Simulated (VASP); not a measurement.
The system is CdClF, a slab with vacuum.

```
Cd F Cl
1.0
     3.66183    0.00000    0.00000
    -1.83091    3.17124    0.00000
     0.00000    0.00000   28.90162
Cd F Cl
1 1 1
Direct
  0.00000 0.00000 0.31817
  0.33333 0.66667 0.35007
  0.66667 0.33333 0.26596
```

Base run:

| Quantity | Value |
| --- | --- |
| Program | VASP 6.6.1 |
| Functional | r2SCAN |
| Potentials or basis | VASP PAW PBE potentials, release 64 (Cd, F, Cl) |
| Cutoff | 520 eV |
| k mesh | 12 × 12 × 1 |
| Occupations | gaussian, width 0.01 eV |
| Spin | no spin polarisation |

Its results: band gap on the k mesh 3.75 eV; largest force 0.065 eV/Å.

The run is repeated on the same cell with these changes: functional from r2SCAN to PBE; further incar settings from ALGO = Normal; EDIFF = 1e-07; NBANDS = 20 to ALGO = Normal; EDIFF = 1e-06; NBANDS = 20. What comes out?

Band gap on the k mesh 3.19 eV; largest force 0.293 eV/Å.

Caveats: the PAW data sets were made with another functional, which shifts forces and pressure a little (at least some runs).

A k mesh can miss the band edges.

Wall times with 3 atoms in the input: PBE single point, 2.6 min; r2SCAN single point, 16 min. They ran on one MPI rank of Intel Xeon Platinum 8259CL (Skylake/Cascade Lake). Launch command: `mpirun -np 1 vasp_std > vasp.out`. This isn't a like-for-like benchmark. The hosts were shared, so the times are rough.
